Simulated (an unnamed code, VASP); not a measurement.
# One calculation of Al3CrN4, two programs

```xyz
8
Lattice="2.9020 0.0000 0.0000 0.0000 2.9020 0.0000 0.0000 0.0000 8.1962" Properties=species:S:1:pos:R:3 pbc="T T T"
Al    1.4510    1.4510    2.0575
Al    0.0000    0.0000    4.0981
Al    1.4510    1.4510    6.1388
Cr    0.0000    0.0000    0.0000
N     0.0000    0.0000    2.0798
N     1.4510    1.4510    4.0981
N     0.0000    0.0000    6.1165
N     1.4510    1.4510    0.0000
```

Alike in both runs: functional PBE; k mesh 14 × 14 × 6; occupations gaussian, width 0.1 eV; collinear spin.

The unnamed code relaxed the structure, and its values are those at the end. VASP's run is a single point on that final structure, the one shown.

|  | VASP | unnamed code |
| --- | --- | --- |
| version | VASP 6.6.1 | unnamed code |
| potentials or method | VASP PAW PBE potentials, release 64 (Al, Cr_pv, N), cutoff 520 eV | scalar-relativistic, plane waves, PAW |
| valence electrons in the cell | 41 | 43 |

|  | VASP | unnamed code | unnamed code less VASP |
| --- | --- | --- | --- |
| gap on the k mesh at the Fermi level (eV) | none | none | - |
| pressure (GPa) | -0.1 | 0.0 | +0.05 |
| rms of the force components (eV/Å) | 0.006 | 0.000 | -0.0060 |
| net moment per atom (μB) | 0.36 | 0.36 | 0.000 |
| size of the moment on the site where the two differ most (μB) | 2.65 | 2.29 | -0.358 |

Site moments also hang on the region over which each program counts them. A gap of «none» marks a metal or a gap that the smearing closes. VASP's potentials hold 41 valence electrons a cell and the unnamed code's 43, so a difference there can come from the potentials and not from the codes.

Cost of the runs:

|  | unnamed code | VASP |
| --- | --- | --- |
| wall time | 6.5 min | not given |
| run on | 1 thread | 1 core |
| processor | Intel Xeon at 2.5 GHz (Skylake/Cascade Lake) | Intel Xeon 6975P-C (Granite Rapids) |
| launch command | `dft run input.yaml --threads 1 --pin off --max-ram 2560MiB --backend cpu --events-out ev --progress --plain --runs-dir out` | `mpirun -np 1 vasp_std > vasp.out` |

Each run was timed once on a host shared with other jobs, which can slow it. The unnamed code's time covers its whole relaxation, of 4 steps. The unnamed code was a development build.
